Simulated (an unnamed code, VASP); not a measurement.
C in VASP and in the unnamed code

INCAR

```
SYSTEM = C
PREC = Accurate
ENCUT = 600
EDIFF = 1E-7
ISMEAR = 0
SIGMA = 0.1
LREAL = .False.
LASPH = .True.
NELM = 100
ALGO = Normal
ISIF = 3
LWAVE = .False.
LCHARG = .False.
GGA = PE
IVDW = 12
IBRION = 2
NSW = 100
EDIFFG = -0.005
```

File KPOINTS:

```
regular mesh
0
Gamma
  21 21 6
  0 0 0
```

File POSCAR:

```
C
1.0
    2.4660000000      0.0000000000      0.0000000000
   -1.2330000000      2.1356186457      0.0000000000
    0.0000000000      0.0000000000      6.7500000000
C
4
Direct
    0.0000000000      0.0000000000      0.2500000000
    0.0000000000      0.0000000000      0.7500000000
    0.3333333333      0.6666666667      0.2500000000
    0.6666666667      0.3333333333      0.7500000000
```

Input for the unnamed code:

```yaml
crystal:
  lattice:
    - [2.466, 0.0, 0.0]
    - [-1.233, 2.1356186457, 0.0]
    - [0.0, 0.0, 6.75]
  atoms:
    - { symbol: C, position: [0.0, 0.0, 0.25] }
    - { symbol: C, position: [0.0, 0.0, 0.75] }
    - { symbol: C, position: [0.3333333333, 0.6666666667, 0.25] }
    - { symbol: C, position: [0.6666666667, 0.3333333333, 0.75] }
basis:
  ecutwfc: 420
kpoints:
  mp_grid: { grid: [21, 21, 6] }
hamiltonian:
  xc: pbe
  dispersion: d3bj
scf:
  occupations: { method: gaussian, width: 0.1 }
output:
  forces: true
  stress: true
  eigenvalues: true
relax:
  adjacent_minimum: "off"
  f_tol: 0.005
  max_steps: 80
  cell: { stress_tol: 0.05 }
```

Alike in both runs: task relaxation of cell and atoms; functional PBE; dispersion D3(BJ); k mesh 21 × 21 × 6; occupations gaussian, width 0.1 eV; no spin polarisation.

|  | VASP | unnamed code |
| --- | --- | --- |
| version | VASP 6.6.1 | unnamed code |
| potentials or method | VASP PAW PBE potentials, release 64 (C) | scalar-relativistic, plane waves, PAW |
| plane-wave cutoff (eV) | 600 | 420 |
| valence electrons in the cell | 16 | 16 |

```tsv
	VASP	unnamed code	unnamed code less VASP
gap on the k mesh at the Fermi level, each at its own relaxed structure (eV)	none	none	-
relaxed volume (Å³/atom)	8.79	8.87	+0.083
relaxed length of the cell vector where the two differ most in proportion (Å)	6.678	6.742	+0.0646
```

A gap of «none» marks a metal or a gap that the smearing closes.

Cost of the runs:

|  | VASP | unnamed code |
| --- | --- | --- |
| wall time | not given | 23 s |
| run on | 1 core | 1 thread |
| processor | Intel Xeon Platinum 8559C (Emerald Rapids) | Intel Xeon at 2.3 GHz |
| launch command | `mpirun -np 1 vasp_std > vasp.out` | `dft run input.yaml --threads 1 --pin off --max-ram 3072MiB --backend cpu --events-out ev --progress --plain --runs-dir out` |

Each run was timed once on a host shared with other jobs, which can slow it. The unnamed code's time covers its whole relaxation, of 4 steps. The unnamed code was a development build.
